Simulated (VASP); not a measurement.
Be3Cd2O3:

```xyz
8
Lattice="2.7878 0.0000 0.0000 -1.3939 2.4143 0.0000 0.0000 0.0000 18.5999" Properties=species:S:1:pos:R:3 pbc="T T T"
Be    0.0000    0.0000    6.1305
Be    0.0000    1.6095    3.4612
Be    0.0000    0.0000    0.7864
Cd    0.0000    0.0000   11.1982
Cd    1.3939    0.8048   14.4878
O     0.0000    0.0000    3.4608
O     0.0000    1.6095    0.7596
O     0.0000    1.6095    6.1578
```

* Program: VASP 6.6.1
* Task: relaxation of shape and atoms at fixed volume
* Functional: PBE
* Potentials or basis: VASP PAW PBE potentials, release 64 (Be, Cd, O)
* Cutoff: 600 eV
* k mesh: 12 × 12 × 2
* Occupations: gaussian, width 0.1 eV
* Spin: no spin polarisation

At the start: pressure -3.2 GPa; volume 15.65 Å³/atom.

Question: How do energy, volume and symmetry change on relaxing?

Answer: Over 14 steps the energy falls by 4.9 meV/atom; space group P3m1 (No. 156, to 0.1 Å) before and after.

Step by step:
```tsv
step	energy change (eV)	largest force (eV/Å)	pressure (GPa)	volume (Å³)
1	0.0000	0.0353	-3.19	125.19
2	-0.0268	0.0442	-1.89	125.19
3	-0.0352	0.0603	-0.65	125.19
4	-0.0352	0.0609	-0.59	125.19
5	-0.0358	0.0573	-0.57	125.19
6	-0.0361	0.0579	-0.53	125.19
7	-0.0364	0.0552	-0.52	125.19
8	-0.0373	0.0467	-0.49	125.19
9	-0.0385	0.0295	-0.41	125.19
10	-0.0382	0.0324	-0.26	125.19
11	-0.0389	0.0152	-0.36	125.19
12	-0.0389	0.0142	-0.35	125.19
13	-0.0389	0.0134	-0.35	125.19
14	-0.0389	0.0091	-0.31	125.19
```

Final structure:
```
CELL_PARAMETERS angstrom
2.75400 0.00000 0.00000
-1.37700 2.38504 0.00000
0.00000 0.00000 19.05896
ATOMIC_POSITIONS crystal
Be 0.00000 0.00000 0.32932
Be 0.33333 0.66667 0.18609
Be 0.00000 0.00000 0.04254
Cd 0.00000 0.00000 0.60507
Cd 0.66667 0.33333 0.77592
O 0.00000 0.00000 0.18607
O 0.33333 0.66667 0.04139
O 0.33333 0.66667 0.33049
```

Timing: the PBE cell relaxation behind this (8 atoms in its input) took 26 min of wall time on one MPI rank of virtual AMD Turin. Launch command: `mpirun -np 1 vasp_std > vasp.out`. The host was shared with other jobs, which can slow a run.
